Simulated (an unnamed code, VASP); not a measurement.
**One calculation of Sb2Au, two programs**

The input INCAR:

```
SYSTEM = Sb2Au
PREC = Accurate
ENCUT = 520
EDIFF = 1E-8
ISMEAR = -1
SIGMA = 0.08
LREAL = .FALSE.
LASPH = .TRUE.
NELM = 80
ALGO = Normal
ISIF = 2
LWAVE = .FALSE.
LCHARG = .FALSE.
GGA = CA
LEFG = .TRUE.
NBANDS = 18
```

KPOINTS

```
Automatic mesh
0
G
  9 9 9
  0 0 0
```

File POSCAR:

```
Sb2Au
1.0
    0.0000000000      3.3717944959      3.3717944959
    3.3717944959      0.0000000000      3.3717944959
    3.3717944959      3.3717944959      0.0000000000
Sb Au
2 1
Direct
    0.2500000000      0.2500000000      0.2500000000
    0.7500000000      0.7500000000      0.7500000000
    0.0000000000      0.0000000000      0.0000000000
```

Input for the unnamed code:

```yaml
crystal:
  lattice:
    - [0.0, 3.3717944959, 3.3717944959]
    - [3.3717944959, 0.0, 3.3717944959]
    - [3.3717944959, 3.3717944959, 0.0]
  atoms:
    - { symbol: Sb, position: [0.25, 0.25, 0.25] }
    - { symbol: Sb, position: [0.75, 0.75, 0.75] }
    - { symbol: Au, position: [0.0, 0.0, 0.0] }
kpoints:
  mp_grid: { grid: [9, 9, 9] }
scf:
  occupations: { method: fermi_dirac, width: 0.08 }
hamiltonian:
  xc: lda
  pseudopotentials: { kind: all_electron, datasets: crystal }
output:
  forces: true
  stress: true
  eigenvalues: true
  efg: { contact_densities: true }
```

Change from the starting cell: volume scaled by 1.04, crystal datasets.

Alike in both runs: task electric field gradients; functional LDA; k mesh 9 × 9 × 9; occupations fermi-dirac, width 0.08 eV; no spin polarisation.

|  | VASP | unnamed code |
| --- | --- | --- |
| version | VASP 6.6.1 | unnamed code |
| potentials or method | VASP PAW LDA potentials, release 64 (Sb, Au), cutoff 520 eV | all-electron PAW with datasets made for the crystal, scalar-relativistic |

|  | VASP | unnamed code | unnamed code less VASP |
| --- | --- | --- | --- |
| pressure (GPa) | -0.6 | -0.7 | -0.14 |

LDA's correlation is that of Perdew and Zunger in VASP and of Perdew and Wang (1992) in the unnamed code. The unnamed code ran all-electron here, and VASP with PAW potentials.

Spin-orbit coupling is off throughout.

Cost of the runs:

|  | unnamed code | VASP |
| --- | --- | --- |
| wall time | 9 s | not given |
| run on | 1 thread | 1 core |
| processor | Arm Neoverse V2 | Intel Xeon 8259CL |
| launch command | `dft run input.yaml --threads 1 --pin off --max-ram 4096MiB --backend cpu --events-out ev --progress --plain --runs-dir out` | `mpirun -np 1 vasp_std > vasp.out` |

Each run was timed once on a host shared with other jobs, which can slow it. A time includes anything else that the run computed. The unnamed code was a development build.
